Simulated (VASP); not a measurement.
# N: single point with BLYP

N:

```
N
1.0
     5.71149    0.00764   -0.00623
     0.00764    5.73798    0.01585
    -0.00623    0.01585    5.73018
N
8
Direct
  0.06215 0.05659 0.06749
  0.43735 0.92952 0.56217
  0.56618 0.45882 0.94472
  0.94347 0.56380 0.44030
  0.94252 0.95767 0.94768
  0.55192 0.05567 0.42482
  0.42355 0.53765 0.06584
  0.06586 0.46009 0.55525
```

| Quantity | Value |
| --- | --- |
| Program | VASP 6.6.1 |
| Task | single point |
| Functional | BLYP |
| Potentials or basis | VASP PAW PBE potentials, release 64 (N) |
| Cutoff | 520 eV |
| k mesh | 3 × 3 × 3, shifted |
| Occupations | fermi-dirac, width 0.1 eV |
| Spin | no spin polarisation |

```
Pressure               : -7.3 GPa
Largest force          : 12.415 eV/Å
Band gap on the k mesh : 6.28 eV (least direct gap 6.30 eV)
```

Forces in eV/Å, atoms in the order of the input:
```
N   -1.265 -1.046 -1.272
N    6.506  7.172 -7.770
N   -4.583  2.549  3.916
N    1.409 -1.212  1.340
N    1.251  1.044  1.249
N   -6.488 -7.153  7.797
N    4.603 -2.543 -3.937
N   -1.433  1.189 -1.323
```

Stress tensor (GPa, compression positive):
```
-7.71 -2.12  5.55
-2.12 -5.87  3.31
 5.55  3.31 -8.36
```

Levels at points of the mesh, in eV from the valence-band top:
```tsv
k point	band 16	band 17	band 18	band 19	band 20	band 21	band 22	band 23	band 24	band 25
(0.00, 0.50, 0.00)	-0.47	-0.26	-0.17	-0.01	0.00	6.34	6.43	7.07	7.33	7.72
```

Wall time 110 s on 1 thread of Oxide Virtual Turin-like Processor, with other jobs on the host, peak memory 0.26 GiB.

Caveat: the standard files for N, O and F lose accuracy on very short bonds; the cell stands under tension; this functional lacks dispersion, which holds the molecules together, so the pressure and a relaxed volume are unreliable; the PAW data sets were made with another functional, which shifts forces and pressure a little; a shifted mesh leaves out Γ, where band edges can lie. A k mesh can miss the band edges.
